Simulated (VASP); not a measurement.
**CrMo3: single point with r2SCAN**

Crystal: CrMo3.

```xyz
4
Lattice="3.9483 0.0000 0.0000 0.0000 3.9483 0.0000 0.0000 0.0000 3.9483" Properties=species:S:1:pos:R:3 pbc="T T T"
Cr    0.0000    0.0000    0.0000
Mo    0.0000    1.9741    1.9741
Mo    1.9741    0.0000    1.9741
Mo    1.9741    1.9741    0.0000
```

```
Program                : VASP 6.6.1
Task                   : single point
Functional             : r2SCAN
Potentials or basis    : VASP PAW PBE potentials, release 64 (Cr_pv, Mo_sv)
Cutoff                 : 520 eV
k mesh                 : 4 × 4 × 4
Occupations            : gaussian, width 0.1 eV
Spin                   : collinear spin, ferromagnetic start
Starting moments       : [2.54, 0.0, 0.0, 0.0] μB
Dipole correction      : no
Further INCAR settings : ALGO = Normal; EDIFF = 1e-06; NBANDS = 39
```

| Item | Value |
| --- | --- |
| Pressure | 0.8 GPa |
| Net moment | 3.26 μB per cell |
| Site moments | Cr +3.09; Mo -0.02 μB |
| Valence electrons inside the program's atomic spheres | Cr 11.02; Mo 12.46 |

Levels at points of the mesh, in eV from the Fermi level:
Spin up:
```csv
k point,band 24,band 25,band 26,band 27,band 28,band 29,band 30,band 31,band 32,band 33
"(0.00, 0.00, 0.00)",-1.24,-1.24,0.57,0.57,1.41,2.68,2.68,2.68,3.30,3.30
"(0.50, 0.00, 0.00)",-2.21,-2.21,-1.15,0.05,0.19,0.19,0.79,1.10,1.23,1.23
"(0.50, 0.50, 0.00)",-2.14,-2.01,-2.01,-2.01,-1.15,0.51,0.51,0.66,0.66,0.68
"(0.50, 0.50, 0.50)",-1.38,-1.00,-1.00,-1.00,0.70,0.70,0.70,1.41,1.62,2.48
```
Spin down:
| k point | band 21 | band 22 | band 23 | band 24 | band 25 | band 26 | band 27 | band 28 | band 29 | band 30 |
| --- | --- | --- | --- | --- | --- | --- | --- | --- | --- | --- |
| (0.00, 0.00, 0.00) | -4.12 | -4.12 | -0.02 | -0.02 | -0.02 | 2.60 | 2.60 | 3.89 | 3.89 | 3.89 |
| (0.50, 0.00, 0.00) | -2.25 | -2.25 | -1.57 | -1.19 | -1.19 | 0.12 | 0.59 | 1.29 | 1.29 | 1.57 |
| (0.50, 0.50, 0.00) | -2.15 | -1.98 | -1.98 | -1.20 | -1.20 | -0.78 | 0.12 | 0.66 | 0.71 | 0.71 |
| (0.50, 0.50, 0.50) | -1.01 | -1.01 | -0.10 | -0.10 | -0.10 | 0.59 | 0.59 | 1.07 | 1.07 | 1.07 |

It took 7 min on 1 thread of Intel Xeon 8259CL (shared host), peak memory 0.22 GiB.

Caveat: the k points lie up to 0.40 Å⁻¹ apart; the PAW data sets were made with another functional, which shifts forces and pressure a little.
